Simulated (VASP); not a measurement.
Hf2N2O, 10 atoms in the cell. It takes space group P2_1/m (No. 11, monoclinic). Conventional cell: a = 4.273 Å, b = 3.437 Å, c = 8.679 Å, α = 90.00°, β = 100.15°, γ = 90.00°. Within 2.8 Å of Hf (site symmetry m) lie 6 N at 2.11 to 2.44 Å. Within 2.7 Å of Hf (site symmetry m) lie 3 O at 2.01 to 2.21 Å and 4 N at 2.17 to 2.62 Å. Within 3.1 Å of N (site symmetry m) lie 4 Hf at 2.11 to 2.32 Å and 3 O at 2.88 to 2.96 Å and 5 N at 2.96 to 3.06 Å. Within 2.8 Å of N (site symmetry m) lie 6 Hf at 2.13 to 2.62 Å. Within 2.7 Å of O (site symmetry m) lie 3 Hf at 2.01 to 2.21 Å and 2 O at 2.46 Å. 

* Program: VASP 6.6.1
* Task: single point
* Functional: r2SCAN
* Potentials or basis: VASP PAW PBE potentials, release 64 (Hf_pv, N, O)
* Cutoff: 660 eV
* k mesh: 4 × 6 × 2
* Occupations: gaussian, width 0.1 eV
* Spin: no spin polarisation
* Dipole correction: no
* Further INCAR settings: ALGO = Normal; EDIFF = 1e-06; NBANDS = 47

Potentials or basis: VASP PAW PBE potentials, release 64 (Hf_pv, N, O).

Launch:

```console
$ cat potpaw_PBE.64/Hf_pv/POTCAR potpaw_PBE.64/N/POTCAR potpaw_PBE.64/O/POTCAR > POTCAR
$ cp INCAR.step1 INCAR
$ mpirun -np 1 vasp_std > vasp.out
$ cp INCAR.step2 INCAR
$ mpirun -np 1 vasp_std > vasp.out
```

Hardware: 1 thread of Intel Xeon 8259CL, with other jobs on the host.

**Question.** How long does it take, and how much memory?

**Answer.** Wall time 20 min on 1 thread of Intel Xeon 8259CL, on a shared host, peak memory 0.42 GiB. Counts: k points 24.
